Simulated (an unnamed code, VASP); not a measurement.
# CrTeSe: VASP beside the unnamed code

File POSCAR:

```
CrTeSe
1.0
    3.3515371127      0.0000000000      0.0000000000
   -1.6757685564      2.9025162813      0.0000000000
    0.0000000000      0.0000000000     30.7528300408
Cr Se Te
1 1 1
Direct
    0.3333333333      0.6666666667      0.2954920614
    0.6666666667      0.3333333333      0.3438641317
    0.6666666667      0.3333333333      0.2386117845
```

The input INCAR.step1:

```
SYSTEM = CrTeSe
ALGO     = Normal         ! electronic algorithm
DIPOL    = 0.5 0.5 0.293
EDIFF    = 1E-4           ! SCF threshold, eV
ENCUT    = 520            ! plane-wave cutoff, eV
GGA      = PE             ! functional
IDIPOL   = 3            
ISMEAR   = 0              ! smearing method
LASPH    = .TRUE.         ! aspherical terms in the spheres
LCHARG   = .FALSE.        ! write CHGCAR
LDIPOL   = .TRUE.       
LREAL    = .FALSE.        ! projectors in reciprocal space
LWAVE    = .TRUE.         ! write WAVECAR
NBANDS   = 19             ! bands
NELM     = 80             ! most SCF steps
PREC     = Accurate       ! precision mode
SIGMA    = 0.01           ! smearing width, eV
```

INCAR.step2

```
SYSTEM = CrTeSe
ALGO     = Normal         ! electronic algorithm
DIPOL    = 0.5 0.5 0.293
EDIFF    = 1E-7           ! SCF threshold, eV
ENCUT    = 520            ! plane-wave cutoff, eV
IDIPOL   = 3            
ISIF     = 2              ! what is computed and relaxed
ISMEAR   = 0              ! smearing method
ISTART   = 1            
LASPH    = .TRUE.         ! aspherical terms in the spheres
LCHARG   = .FALSE.        ! write CHGCAR
LDIPOL   = .TRUE.       
LMIXTAU  = .TRUE.       
LREAL    = .FALSE.        ! projectors in reciprocal space
LWAVE    = .FALSE.        ! write WAVECAR
METAGGA  = R2SCAN         ! meta-GGA
NBANDS   = 19             ! bands
NELM     = 80             ! most SCF steps
PREC     = Accurate       ! precision mode
SIGMA    = 0.01           ! smearing width, eV
```

The input KPOINTS:

```
k-points
0
G
  12 12 1
  0 0 0
```

Input for the unnamed code:

```yaml
crystal:
  lattice:
    - [3.3515371127, 0.0, 0.0]
    - [-1.6757685564, 2.9025162813, 0.0]
    - [0.0, 0.0, 30.7528300408]
  atoms:
    - { symbol: Cr, position: [0.3333333333, 0.6666666667, 0.2954920614] }
    - { symbol: Se, position: [0.6666666667, 0.3333333333, 0.3438641317] }
    - { symbol: Te, position: [0.6666666667, 0.3333333333, 0.2386117845] }
  periodic: [true, true, false]
kpoints:
  mp_grid: { grid: [12, 12, 1] }
  band_path:
    path: [[0.0, 0.0, 0.0], [0.5, 0.0, 0.0], [0.3333333333, 0.3333333333, 0.0]]
    npoints: 1
hamiltonian:
  xc: r2scan
scf:
  occupations: { method: fixed }
  n_extra_bands: 4
output:
  forces: true
  stress: true
  eigenvalues: true
```

Alike in both runs: task single point; functional r2SCAN; k mesh 12 × 12 × 1; no spin polarisation.

```csv
,VASP,unnamed code
version,VASP 6.6.1,unnamed code
potentials or method,"VASP PAW PBE potentials, release 64 (Cr_pv, Se, Te)","plane waves, PAW"
plane-wave cutoff (eV),520,500
occupations,"gaussian, width 0.01 eV",fixed
valence electrons in the cell,24,46
```

```csv
,VASP,unnamed code,unnamed code less VASP
gap on the k mesh at the Fermi level (eV),0.59,0.60,+0.006
```

VASP's potentials were made for PBE, not for r2SCAN. VASP's potentials hold 24 valence electrons a cell and the unnamed code's 46, so a difference there can come from the potentials and not from the codes.

Spin-orbit coupling is off throughout.

Run times:

|  | VASP | unnamed code |
| --- | --- | --- |
| wall time | not given | 26 s |
| run on | 1 core | 2 threads |
| processor | AMD EPYC 7571 | Arm Neoverse V1 |
| launch command | `mpirun -np 1 vasp_std > vasp.out` | `dft run input.yaml --threads 2 --pin off --max-ram 2764MiB --backend cpu --events-out ev --progress --plain --runs-dir out` |

Each run was timed once on a host shared with other jobs, which can slow it. A run may also have computed things that aren't shown. The unnamed code was a development build.
